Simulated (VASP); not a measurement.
Input of a VASP 6.6.1 run:

Contents of INCAR:

```
PREC = Accurate
ENCUT = 520
EDIFF = 1E-6
ISMEAR = -1
SIGMA = 0.05
LREAL = Auto
LASPH = True
NELM = 150
ALGO = Normal
ISIF = 2
LWAVE = False
LCHARG = False
ISPIN = 2
MAGMOM = 0 0 0 0 0 0 0 0 0 0 0 0 0 0 0 0 1
LORBIT = 11
GGA = PE
NBANDS = 52
```

The input KPOINTS:

```
Automatic mesh
0
Gamma
  2 2 2
```

POSCAR

```
Si16B
1.0
    0.0000000000      5.4300000000      5.4300000000
    5.4300000000      0.0000000000      5.4300000000
    5.4300000000      5.4300000000      0.0000000000
Si B
16 1
Direct
   -0.0095114154     -0.0002849501      0.0097450174
    0.1256636996      0.1228389504      0.1279527056
   -0.0047552983      0.0087057456      0.5027425562
    0.1259580022      0.1276931591      0.6284829658
   -0.0090643521      0.4966634421     -0.0081856440
    0.1224134219      0.6157415654      0.1242547104
   -0.0092631856      0.5077109866      0.5081149673
    0.1270402750      0.6348249843      0.6191198158
    0.4979617635     -0.0000758121      0.0020388480
    0.6165967069      0.1262482952      0.1301931545
    0.4984519735      0.0033803387      0.5034940378
    0.6203384124      0.1312929770      0.6279337410
    0.4986292445      0.4993422256      0.0003476911
    0.6187231147      0.6271203319      0.1253231644
    0.4989171488      0.5054053598      0.4978806618
    0.6174399479      0.6301511755      0.6273591706
    0.9493795404      0.3309171250      0.8447602365
```

Potentials or basis: VASP PAW PBE potentials, release 64 (Si, B).

The run is started by

```console
$ cat potpaw_PBE.64/Si/POTCAR potpaw_PBE.64/B/POTCAR > POTCAR
$ mpirun -np 1 vasp_std > vasp.out
```

Estimate the largest force.

0.054 eV/Å.

Estimate the net moment.

0.00 μB per cell.

Stress tensor (GPa, compression positive):
```
 3.17 -0.43 -0.31
-0.43  3.03  0.34
-0.31  0.34  3.10
```

Caveat: the k points lie up to 0.50 Å⁻¹ apart.

Time and hardware: the PBE single point behind this (17 atoms in its input) needed 8.2 min on one MPI rank of Intel Xeon Platinum 8488C (Sapphire Rapids). The host was shared with other jobs, which can slow a run.
